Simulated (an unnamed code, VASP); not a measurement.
Two plane-wave programs on Ir

```xyz
2
Lattice="2.7514 0.0000 0.0000 -1.3757 2.3828 0.0000 0.0000 0.0000 4.4623" Properties=species:S:1:pos:R:3 pbc="T T T"
Ir    1.3757    0.7943    3.3467
Ir    0.0000    1.5885    1.1156
```

Alike in both runs: task single point; functional LDA; k mesh 9 × 9 × 4; occupations gaussian, width 0.1 eV; no spin polarisation.

```csv
,VASP,unnamed code
version,VASP 6.6.1,unnamed code
potentials or method,"VASP PAW LDA potentials, release 64 (Ir_sv_GW)","scalar-relativistic, plane waves, PAW"
plane-wave cutoff (eV),560,420
valence electrons in the cell,34,34
```

VASP gave:

| Quantity | Value |
| --- | --- |
| gap on the k mesh at the Fermi level (eV) | none |
| pressure (GPa) | -19.0 |
| traceless stress, the component that is largest in VASP (GPa) | -0.18 |

Question: What did the unnamed code give for the same quantities?

Answer: gap on the k mesh at the Fermi level (eV): none; pressure (GPa): -18.5; traceless stress, the component that is largest in VASP (GPa): -0.19.

LDA's correlation is that of Perdew and Zunger in VASP and of Perdew and Wang (1992) in the unnamed code. A gap of «none» marks a metal or a gap that the smearing closes.

Neither program's run includes spin-orbit coupling.

How long it took:

- unnamed code: 1.1 s of wall time on 1 thread of an AMD EPYC 7R43 (Zen 3), started by `dft run input.yaml --threads 1 --pin off --max-ram 2048MiB --backend cpu --events-out ev --progress --plain --runs-dir out`.

Each run was timed once on a shared host, so it is rough. A time includes anything else that the run computed. The unnamed code was a development build. These times show the scale of the cost.
